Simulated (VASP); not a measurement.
# CoO (I4/mmm) in VASP: further runs, part 2 of 2

VASP 6.6.1.

### 3 Single point, RPBE+D3(BJ), collinear spin

INCAR

```
PREC     = Accurate       # precision mode
ENCUT    = 600            # plane-wave cutoff, eV
EDIFF    = 1E-6           # SCF threshold, eV
ISMEAR   = 1              # smearing method
SIGMA    = 0.2            # smearing width, eV
LREAL    = F              # projectors in reciprocal space
LASPH    = T              # aspherical terms in the spheres
NELM     = 200            # most SCF steps
ALGO     = Normal         # electronic algorithm
ISIF     = 2              # what is computed and relaxed
LWAVE    = F              # write WAVECAR
LCHARG   = F              # write CHGCAR
ISPIN    = 2              # spin polarisation
MAGMOM   = 0.55 -0.04     # initial moments
LORBIT   = 11             # projections on sites
NUPDOWN  = 0.5            # fixed moment
LMAXMIX  = 4              # l up to which the mixer works
GGA      = RP             # functional
IVDW     = 12             # dispersion correction
NBANDS   = 18             # bands
GGA_COMPAT= F
```

KPOINTS

```
regular mesh
0
Gamma
  6 6 6
```

POSCAR

```
CoO
1.0
   -1.5080000000      1.5080000000      2.1072475400
    1.5080000000     -1.5080000000      2.1072475400
    1.5080000000      1.5080000000     -2.1072475400
Co O
1 1
Direct
    0.0000000000      0.0000000000      0.0000000000
    0.5000000000      0.5000000000      0.0000000000
```

Potentials or basis: VASP PAW PBE potentials, release 64 (Co, O).

Command:

```bash
> cat potpaw_PBE.64/Co/POTCAR potpaw_PBE.64/O/POTCAR > POTCAR
> mpirun -np 1 vasp_std > vasp.out
```

It took 1.8 min on 1 thread of Intel Xeon 8259CL, shared host; peak memory 0.14 GiB.

The run converged. Its results:

| Property | Result |
| --- | --- |
| Free energy | -13.9479 eV |
| Pressure | 206.2 GPa |
| Net moment | 0.50 μB per cell |
| Site moments | Co +0.53; O -0.03 μB |
| Valence electrons inside the program's atomic spheres | Co 7.91; O 4.94 |
| Dispersion energy per atom | -1.099 eV |

Stress tensor (GPa, compression positive):
```
206.44   0.00   0.00
  0.00 206.44   0.00
  0.00   0.00 205.61
```

Caveat: the k points lie up to 0.43 Å⁻¹ apart; three body term missing; the dispersion term is far too large for a dense solid, which distorts pressure and volume; the PAW data sets were made with another functional, which shifts forces and pressure a little; the total moment is fixed, so each spin has its own Fermi level and the state may be an excited one; a cell with one magnetic atom can't hold antiferromagnetic order, which such compounds often take.

### 4 Single point, RPBE+D3(BJ), collinear spin

INCAR

```
ALGO = Normal
EDIFF = 1E-6
ENCUT = 600
GGA = RP
GGA_COMPAT = F
ISIF = 2
ISMEAR = 1
ISPIN = 2
IVDW = 12
LASPH = T
LCHARG = F
LMAXMIX = 4
LORBIT = 11
LREAL = F
LWAVE = F
MAGMOM = 1.09 -0.06
NBANDS = 18
NELM = 200
NUPDOWN = 1.0
PREC = Accurate
SIGMA = 0.2
```

KPOINTS

```
k-points
0
Gamma
  6 6 6
```

POSCAR is that of step 3.

Command:

```bash
> cat potpaw_PBE.64/Co/POTCAR potpaw_PBE.64/O/POTCAR > POTCAR
> mpirun -np 1 vasp_std > vasp.out
```

It took 59 s on 1 thread of Intel Xeon 8259CL, shared host; peak memory 0.14 GiB.

It converged, with:

```yaml
Free_energy: -14.1043 eV
Pressure: 208.2 GPa
Net_moment: 1.00 μB per cell
Site_moments: Co +1.04; O -0.05 μB
Valence_electrons_inside_the_program's_atomic_spheres: Co 7.90; O 4.95
Dispersion_energy_per_atom: -1.099 eV
```

Stress tensor (GPa, compression positive):
```
208.24   0.00   0.00
  0.00 208.24   0.00
  0.00   0.00 208.16
```

Caveat: the k points lie up to 0.43 Å⁻¹ apart; three body term missing; the dispersion term is far too large for a dense solid, which distorts pressure and volume; the PAW data sets were made with another functional, which shifts forces and pressure a little; the total moment is fixed, so each spin has its own Fermi level and the state may be an excited one; a cell with one magnetic atom can't hold antiferromagnetic order, which such compounds often take.

### 5 Single point, RPBE+D3(BJ), collinear spin, ferromagnetic start

INCAR

```
SYSTEM = CoO
  ALGO = Normal
  EDIFF = 1E-6
  ENCUT = 600
  GGA = RP
  GGA_COMPAT = .FALSE.
  ISIF = 2
  ISMEAR = 1
  ISPIN = 2
  IVDW = 12
  LASPH = .TRUE.
  LCHARG = .FALSE.
  LMAXMIX = 4
  LORBIT = 11
  LREAL = .FALSE.
  LWAVE = .FALSE.
  MAGMOM = 1.56 0
  NBANDS = 18
  NELM = 200
  NUPDOWN = 1.5
  PREC = Accurate
  SIGMA = 0.2
```

KPOINTS

```
k-points
0
G
  6 6 6
  0 0 0
```

POSCAR is that of step 4.

Command:

```bash
> cat potpaw_PBE.64/Co/POTCAR potpaw_PBE.64/O/POTCAR > POTCAR
> mpirun -np 1 vasp_std > vasp.out
```

Wall time 59 s (1 thread of Intel Xeon 8259CL, shared host); peak memory 0.14 GiB.

The run converged. Its results:

| Quantity | Value |
| --- | --- |
| Free energy | -14.1952 eV |
| Pressure | 211.5 GPa |
| Net moment | 1.50 μB per cell |
| Site moments | Co +1.48; O -0.00 μB |
| Valence electrons inside the program's atomic spheres | Co 7.88; O 4.96 |
| Dispersion energy per atom | -1.099 eV |

Stress tensor (GPa, compression positive):
```
211.56   0.00   0.00
  0.00 211.56   0.00
  0.00   0.00 211.45
```

Caveat: the k points lie up to 0.43 Å⁻¹ apart; three body term missing; the dispersion term is far too large for a dense solid, which distorts pressure and volume; the PAW data sets were made with another functional, which shifts forces and pressure a little; the total moment is fixed, so each spin has its own Fermi level and the state may be an excited one; a cell with one magnetic atom can't hold antiferromagnetic order, which such compounds often take.

### 6 Summary

```tsv
spin	fixed moment (μB)	pressure (GPa)	moment (μB)
collinear, zero start	0.0	203.9	0.00
collinear	0.5	206.2	0.50
collinear	1.0	208.2	1.00
collinear, ferromagnetic start	1.5	211.5	1.50
```

Alike in all rows: task single point; level RPBE+D3(BJ); potentials or basis VASP PAW PBE potentials, release 64 (Co, O); cell as given; k mesh 6 × 6 × 6; cutoff (eV) 600; smearing methfessel-paxton 0.2 eV.

Caveats: all runs use coarse meshes; three body term missing; the dispersion term is far too large for a dense solid, which distorts pressure and volume; the PAW data sets were made with another functional, which shifts forces and pressure a little; the total moment is fixed, so each spin has its own Fermi level and the state may be an excited one (at least some runs); a cell with one magnetic atom can't hold antiferromagnetic order, which such compounds often take (at least some runs); the total moment is fixed, so each spin has its own Fermi level (at least some runs).

Absolute energies hang on the potentials; compare differences alone.
